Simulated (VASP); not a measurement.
A run of VASP 6.6.1 is set up as follows.

Contents of INCAR:

```
SYSTEM = GeSe
PREC = Accurate
ENCUT = 600
EDIFF = 1E-7
ISMEAR = 0
SIGMA = 0.1
LREAL = .False.
LASPH = .True.
NELM = 100
ALGO = Fast
ISIF = 3
LWAVE = .False.
LCHARG = .False.
GGA = PE
IBRION = 2
NSW = 90
EDIFFG = -0.04
```

The input KPOINTS:

```
regular mesh
0
Gamma
  4 4 4
  0 0 0
```

File POSCAR:

```
GeSe
1.0
    2.4195236300     -4.1042060600      0.0000000000
    2.4195236300      4.1042060600      0.0000000000
    0.0000000000      0.0000000000      5.4189548700
Ge Se
2 2
Direct
    0.3909222000      0.6090778000      0.0000000000
    0.6090778000      0.3909222000      0.0000000000
    0.1250900700      0.8749099300      0.0000000000
    0.8749099300      0.1250900700      0.0000000000
```

Potentials or basis: VASP PAW PBE potentials, release 64 (Ge_d, Se).

Command:

```console
$ cat potpaw_PBE.64/Ge_d/POTCAR potpaw_PBE.64/Se/POTCAR > POTCAR
$ mpirun -np 1 vasp_std > vasp.out
```

(1) Estimate the band gap on the k mesh.

(2) Estimate the relaxed volume.

(3) Predict the relaxed cell.

Results:

(1) 0.72 eV (least direct gap 0.92 eV).

(2) 47.27 Å³/atom.

(3) a = 6.832 Å, b = 6.832 Å, c = 5.384 Å, α = 90.00°, β = 90.00°, γ = 131.20°.

Caveat: the volume moved by over 15 % at a fixed basis, so the end points are rough.

The PBE cell relaxation behind this (4 atoms in its input) needed 21 min (wall time) on one MPI rank of Intel Xeon Platinum 8559C (Emerald Rapids). The host was shared, so the time is rough.
